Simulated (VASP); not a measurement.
# TaS2 in VASP: single point with PBE+D3(BJ)

Aim: the single point of TaS2 with PBE+D3(BJ).

Program: VASP 6.6.1. These are calculated values, not measurements. Logs are shortened: lines on timing, memory, paths and dates and some standing lists are left out, and cuts for length are marked.

## 1. The cell of the first run

The cell holds a slab with vacuum, 3 atoms: a = 3.207 Å, b = 3.207 Å, c = 21.320 Å, α = 90.00°, β = 90.00°, γ = 120.00°.

## 2. Single point, PBE+D3(BJ)

INCAR

```
SYSTEM = TaS2
ALGO = Normal
DIPOL = 0.5 0.5 0.429
EDIFF = 1E-6
ENCUT = 400
GGA = PE
GGA_COMPAT = .FALSE.
IDIPOL = 3
ISIF = 2
ISMEAR = 0
IVDW = 12
LASPH = .TRUE.
LCHARG = .FALSE.
LDIPOL = .TRUE.
LREAL = .FALSE.
LWAVE = .FALSE.
NBANDS = 18
NELM = 120
NELMDL = -8
PREC = Accurate
SIGMA = 0.04
```

KPOINTS

```
k-points
0
G
  12 12 1
  0 0 0
```

POSCAR

```
TaS2
1.0
    3.2065016676      0.0000000000      0.0000000000
   -1.6032508338      2.7769119014      0.0000000000
    0.0000000000      0.0000000000     21.3200000000
S Ta
2 1
Direct
    0.6666666667      0.3333333333      0.3534278798
    0.6666666667      0.3333333333      0.5035713768
    0.3333333333      0.6666666667      0.4286125222
```

Potentials or basis: VASP PAW PBE potentials, release 64 (S, Ta_pv).

Command:

```sh
> cat potpaw_PBE.64/S/POTCAR potpaw_PBE.64/Ta_pv/POTCAR > POTCAR
> mpirun -np 1 vasp_std > vasp.out
```

OUTCAR:

```text
SYSTEM = TaS2
   EDIFF = 1E-6
   ENCUT = 400
   GGA = PE
   ISIF = 2
   ISMEAR = 0
   IVDW = 12
   LASPH = .TRUE.
   LREAL = .FALSE.
   NELM = 120
   NELMDL = -8
   PREC = Accurate
 IVDW          = 12

 ion  position               nearest neighbor table
   1  0.667  0.333  0.353-   3 2.45   3 2.45   3 2.45
   2  0.667  0.333  0.504-   3 2.45   3 2.45   3 2.45
   3  0.333  0.667  0.429-   2 2.45   2 2.45   2 2.45   1 2.45   1 2.45   1 2.45

  LATTYP: Found a hexagonal cell.
 ALAT       =     3.2065016676
 C/A-ratio  =     6.6489907725

  Lattice vectors:

 A1 = (   3.2065016676,   0.0000000000,   0.0000000000)
 A2 = (  -1.6032508338,   2.7769119014,   0.0000000000)
 A3 = (   0.0000000000,   0.0000000000,  21.3200000000)

Analysis of symmetry for initial positions (statically):
=====================================================================
 Subroutine PRICEL returns:
 Original cell was already a primitive cell.

 Routine SETGRP: Setting up the symmetry group for a
 hexagonal supercell.

 Subroutine GETGRP returns: Found  6 space group operations
 (whereof  6 operations were pure point group operations)
 out of a pool of 24 trial point group operations.

The static configuration has the point symmetry C_3v.

Analysis of symmetry for dynamics (positions and initial velocities):
=====================================================================
 Subroutine PRICEL returns:
 Original cell was already a primitive cell.

 Routine SETGRP: Setting up the symmetry group for a
 hexagonal supercell.

 Subroutine GETGRP returns: Found  6 space group operations
 (whereof  6 operations were pure point group operations)
 out of a pool of 24 trial point group operations.

The dynamic configuration has the point symmetry C_3v.

 Subroutine INISYM returns: Found  6 space group operations
 (whereof  6 operations are pure point group operations),
 and found     1 'primitive' translations

----------------------------------------------------------------------------------------

                                     Primitive cell

  volume of cell :     189.8370

  direct lattice vectors                    reciprocal lattice vectors
     3.206501668  0.000000000  0.000000000     0.311866359  0.180056126  0.000000000
    -1.603250834  2.776911901  0.000000000     0.000000000  0.360112253  0.000000000
     0.000000000  0.000000000 21.320000000     0.000000000  0.000000000  0.046904315

  length of vectors
     3.206501668  3.206501668 21.320000000     0.360112253  0.360112253  0.046904315

  position of ions in fractional coordinates (direct lattice)
     0.666666667  0.333333333  0.353427880
     0.666666667  0.333333333  0.503571377
     0.333333333  0.666666667  0.428612522

  ion indices of the primitive-cell ions
   primitive index   ion index
                 1           1
                 2           2
                 3           3

----------------------------------------------------------------------------------------

 KPOINTS: k-points

Automatic generation of k-mesh.
 Grid dimensions read from file:
 generate k-points for:   12   12    1

 Generating k-lattice:

  Cartesian coordinates                     Fractional coordinates (reciprocal lattice)
     0.025988863  0.015004677  0.000000000     0.083333333  0.000000000  0.000000000
     0.000000000  0.030009354  0.000000000     0.000000000  0.083333333  0.000000000
     0.000000000  0.000000000  0.046904315     0.000000000  0.000000000  1.000000000

  Length of vectors
     0.030009354  0.030009354  0.046904315

  Shift w.r.t. Gamma in fractional coordinates (k-lattice)
     0.000000000  0.000000000  0.000000000

 Subroutine IBZKPT returns following result:
 ===========================================

 Found     19 irreducible k-points:

 Following reciprocal coordinates:
            Coordinates               Weight
  0.000000  0.000000  0.000000      1.000000
  0.083333  0.000000  0.000000      6.000000
  0.166667  0.000000  0.000000      6.000000
  0.250000  0.000000  0.000000      6.000000
  0.333333  0.000000  0.000000      6.000000
  0.416667  0.000000  0.000000      6.000000
[... 11 lines left out ...]
  0.333333  0.250000  0.000000     12.000000
  0.333333  0.333333  0.000000      2.000000
   k-points           NKPTS =     19   k-points in BZ     NKDIM =     19   number of bands    NBANDS=     18
   number of dos      NEDOS =    301   number of ions     NIONS =      3
   total plane-waves  NPLWV =  80640
   dimension x,y,z NGX =    24 NGY =   24 NGZ =  140
   dimension x,y,z NGXF=    48 NGYF=   48 NGZF=  280
   ions per type =               2   1
   NGX,Y,Z   is equivalent  to a cutoff of  12.44, 12.44, 10.92 a.u.
   NGXF,Y,Z  is equivalent  to a cutoff of  24.89, 24.89, 21.83 a.u.
 SYSTEM =  TaS2
   PREC   = accura    normal or accurate (medium, high low for compatibility)
   ISTART =      0    job   : 0-new  1-cont  2-samecut
   ICHARG =      2    charge: 1-file 2-atom 10-const
   ISPIN  =      1    spin polarized calculation?
   LNONCOLLINEAR =      F non collinear calculations
   LSORBIT =      F    spin-orbit coupling
   LASPH  =      T    aspherical Exc in radial PAW
   ENCUT  =  400.0 eV  29.40 Ry    5.42 a.u.   5.23  5.23 34.77*2*pi/ulx,y,z
   NELM   =    120;   NELMIN=  2; NELMDL= -8     # of ELM steps
   EDIFF  = 0.1E-05   stopping-criterion for ELM
   LREAL  =      F    real-space projection
   EDIFFG = 0.1E-04   stopping-criterion for IOM
   NSW    =      0    number of steps for IOM
   IBRION =     -1    ionic relax: 0-MD 1-quasi-New 2-CG
   NFREE  =      0    steps in history (QN), initial steepest desc. (CG)
   ISIF   =      2    stress and relaxation
   ISYM   =      2    0-nonsym 1-usesym 2-fastsym
   POTIM  = 0.5000    time-step for ionic-motion
   TEBEG  =    0.0;   TEEND  =   0.0 temperature during run
   PSTRESS=    0.0 pullay stress
   NELECT =      23.0000    total number of electrons
   NUPDOWN=      -1.0000    fix difference up-down
   EMIN   =  10.00;   EMAX   =-10.00  energy-range for DOS
   EFERMI =   0.00;   METHOD = LEGACY
   ISMEAR =     0;   SIGMA  =   0.04  broadening in eV -4-tet -1-fermi 0-gaus
   EFERMI_NEDOS =   21; number of points for ismear=-14 and -15
   IALGO  =     38    algorithm
   IMIX   =      4    mixing-type and parameters
     AMIX     =   0.40;   BMIX     =  1.00
     AMIX_MAG =   1.60;   BMIX_MAG =  1.00
  volume/ion in A,a.u.               =      63.28       427.03
  Fermi-wavevector in a.u.,A,eV,Ry     =   0.810072  1.530815  8.928379  0.656217
  Thomas-Fermi vector in A             =   1.919180
   LORBIT       =      0    0 simple, 1 ext, 2 COOP (PROOUT), +10 PAW based schemes
   GGA     = PE    functional components
   LHFCALC =     F    Hartree Fock is set to
   AEXX    =    0.0000 exact exchange contribution
   IVDW    =    12    specifies the selected vdW correction
   LEPSILON=     F    determine dielectric tensor
   LRPA    =     F    only Hartree local field effects (RPA)
 non-spin polarized calculation
 Gauss-broadening in eV      SIGMA  =   0.04
  energy-cutoff  :      400.00
  volume of cell :      189.84
 maximum number of plane-waves:      3471
 NGX is ok and might be reduce to    24
   NGX = 11   NGY = 11   NGZ = 69

 dipolmoment           0.000000      0.000000      0.000202 electrons x Angstroem

 number of electron      23.0000009 magnetization

 dipolmoment           0.000000      0.000000     -0.000568 electrons x Angstroem

 Free energy of the ion-electron system (eV)
  ---------------------------------------------------
  ext. energy  EPLUGINS =         0.00000000
  ---------------------------------------------------
  free energy    TOTEN  =       -23.05051347 eV

  energy without entropy =      -23.04842699  energy(sigma->0) =      -23.04947023

 E-fermi :  -2.6670     XC(G=0):  -3.5916

 val. band max:       -2.6999527662   @ k =   0.1667   0.1667   0.0000
 cond. band min:      -2.5113042689   @ k =   0.3333   0.1667   0.0000
 fundamental gap:      0.1886484973
 Fermi energy:        -2.6669965260

 k-point     1 :       0.0000    0.0000    0.0000
  band No.  band energies     occupation
      1     -36.9351      2.00000
      2     -36.7298      2.00000
      3     -36.7298      2.00000
      4     -16.8931      2.00000
      5     -15.3437      2.00000
      6      -8.5310      2.00000
[... 10 lines left out ...]
     17       2.5472      0.00000
     18       2.8958      0.00000

 k-point     2 :       0.0833    0.0000    0.0000
  band No.  band energies     occupation
      1     -36.9292      2.00000
      2     -36.7605      2.00000
      3     -36.7367      2.00000
      4     -16.7790      2.00000
      5     -15.3049      2.00000
      6      -8.3905      2.00000
[... 10 lines left out ...]
     17       2.8489      0.00000
     18       3.0372      0.00000

 k-point     3 :       0.1667    0.0000    0.0000
  band No.  band energies     occupation
      1     -36.9132      2.00000
      2     -36.8436      2.00000
      3     -36.7556      2.00000
      4     -16.4553      2.00000
      5     -15.1947      2.00000
      6      -8.0095      2.00000
[... 10 lines left out ...]
     17       3.3288      0.00000
     18       3.4385      0.00000

 k-point     4 :       0.2500    0.0000    0.0000
  band No.  band energies     occupation
      1     -36.9550      2.00000
      2     -36.8912      2.00000
      3     -36.7814      2.00000
      4     -15.9779      2.00000
      5     -15.0332      2.00000
      6      -7.5948      2.00000
[... 270 lines left out ...]
      4     -14.8414      2.00000
      5     -14.6346      2.00000
      6      -7.7765      2.00000
[... 10 lines left out ...]
     17       4.7018      0.00000
     18       5.6578      0.00000

 k-point    18 :       0.3333    0.2500    0.0000
  band No.  band energies     occupation
      1     -37.0950      2.00000
      2     -36.9616      2.00000
      3     -36.8389      2.00000
      4     -14.5968      2.00000
      5     -14.5429      2.00000
      6      -7.7586      2.00000
[... 10 lines left out ...]
     17       4.2341      0.00000
     18       5.5865      0.00000

 k-point    19 :       0.3333    0.3333    0.0000
  band No.  band energies     occupation
      1     -37.0603      2.00000
      2     -37.0149      2.00000
      3     -36.8359      2.00000
      4     -14.5151      2.00000
      5     -14.4966      2.00000
      6      -7.8222      2.00000
[... 10 lines left out ...]
     17       4.4465      0.00000
     18       5.0850      0.00000

------------------------ aborting loop because EDIFF is reached ----------------------------------------

 vacuum level on the upper side and lower side of the slab       (xc-potential included)        -0.226        -0.214

 Edisp (eV)   -0.92149

 E8    (eV) :    -0.4202

  FORCE on cell =-STRESS in cart. coord.  units (eV):
  Direction    XX          YY          ZZ          XY          YZ          ZX
  --------------------------------------------------------------------------------------
  -------------------------------------------------------------------------------------
  Total       3.28056     3.28056     0.03285    -0.00000     0.00000    -0.00000
  in kB      27.68716    27.68716     0.27722    -0.00000     0.00000    -0.00000
  external pressure =       18.55 kB  Pullay stress =        0.00 kB

 VOLUME and BASIS-vectors are now :
 -----------------------------------------------------------------------------
  energy-cutoff  :      400.00
  volume of cell :      189.84
      direct lattice vectors                 reciprocal lattice vectors
     3.206501668  0.000000000  0.000000000     0.311866359  0.180056126  0.000000000
    -1.603250834  2.776911901  0.000000000     0.000000000  0.360112253  0.000000000
     0.000000000  0.000000000 21.320000000     0.000000000  0.000000000  0.046904315

 POSITION                                       TOTAL-FORCE (eV/Angst)
 -----------------------------------------------------------------------------------
      1.60325      0.92564      7.53508         0.000000      0.000000      0.012143
      1.60325      0.92564     10.73614        -0.000000      0.000000      0.051652
     -0.00000      1.85127      9.13802         0.000000     -0.000000     -0.063795
 -----------------------------------------------------------------------------------
    total drift:                               -0.000000      0.000000      0.000137

  FREE ENERGIE OF THE ION-ELECTRON SYSTEM (eV)
  ---------------------------------------------------
  free  energy   TOTEN  =       -23.9720036703 eV

  energy  without entropy=      -23.9699171985  energy(sigma->0) =      -23.97096043

 vacuum level on the upper side and lower side of the slab         2.978         2.989
```

Run time: 85 s. Hardware: 1 thread of Intel Xeon 8481C, shared host; peak memory 0.27 GiB.

Results:

```yaml
Free_energy: -23.9720 eV
Largest_force: 0.064 eV/Å
Band_gap_on_the_k_mesh: zero (an odd number of electrons rules out a gap without spin polarisation)
Dispersion_energy_per_atom: -0.307 eV
```

Forces on the atoms (eV/Å):
```
S    0.000  0.000  0.012
S    0.000  0.000  0.052
Ta   0.000  0.000 -0.064
```

Levels at points of the mesh, in eV from the Fermi level:
| k point | band 7 | band 8 | band 9 | band 10 | band 11 | band 12 | band 13 | band 14 | band 15 | band 16 |
| --- | --- | --- | --- | --- | --- | --- | --- | --- | --- | --- |
| (0.00, 0.00, 0.00) | -2.06 | -2.06 | -1.84 | -0.87 | -0.87 | 0.73 | 3.60 | 3.60 | 3.68 | 3.68 |
| (0.50, 0.00, 0.00) | -4.65 | -3.86 | -2.71 | -1.78 | -0.85 | -0.29 | 4.33 | 4.49 | 4.66 | 5.59 |

Caveat: spin-orbit coupling is left out, which moves the levels of the heavy elements; an odd number of electrons without spin polarisation forces a metal; a magnetic or distorted state may lie lower.

The gap in the log of VASP goes by the Fermi energy; the results here count the filled bands.